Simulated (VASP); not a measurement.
# CdS: single point with PBE+U

Crystal: CdS.

```
CELL_PARAMETERS angstrom
0.00000 2.94295 2.94295
2.94295 0.00000 2.94295
2.94295 2.94295 0.00000
ATOMIC_POSITIONS crystal
Cd 0.00000 0.00000 0.00000
S 0.25000 0.25000 0.25000
```

* Program: VASP 6.6.1
* Task: single point
* Functional: PBE
* Potentials or basis: VASP PAW PBE potentials, release 64 (Cd, S)
* Cutoff: 500 eV
* k mesh: 4 × 4 × 4
* Occupations: fermi-dirac, width 0.0861733 eV
* Spin: no spin polarisation
* Hubbard terms: Cd d U = 5.2 eV, J = 0.34 eV

```
Pressure               : 1.0 GPa
Band gap on the k mesh : 1.36 eV
```

Levels at points of the mesh, in eV from the valence-band top:
| k point | band 5 | band 6 | band 7 | band 8 | band 9 | band 10 | band 11 | band 12 | band 13 | band 14 |
| --- | --- | --- | --- | --- | --- | --- | --- | --- | --- | --- |
| (0.00, 0.00, 0.00) | -9.13 | -9.13 | 0.00 | 0.00 | 0.00 | 1.36 | 6.82 | 6.82 | 6.82 | 11.30 |
| (0.50, 0.00, 0.00) | -9.11 | -8.60 | -3.99 | -0.63 | -0.63 | 3.22 | 7.15 | 7.15 | 7.56 | 11.19 |
| (0.50, 0.50, 0.00) | -9.07 | -8.44 | -3.68 | -1.61 | -1.61 | 3.71 | 4.46 | 9.29 | 10.85 | 10.85 |

Eigenvalues of the final occupation matrices:
```
    site  spin  trace               eigenvalues
site 1 d     1   4.93  0.98 0.98 0.99 0.99 0.99
site 1 d     2   4.93  0.98 0.98 0.99 0.99 0.99
```

It took 9.1 s on 1 thread of Intel(R) Xeon(R) Platinum 8259CL CPU @ 2.50GHz (Skylake/Cascade Lake) (shared host), peak memory 0.16 GiB.

Caveat: the k points lie up to 0.46 Å⁻¹ apart.
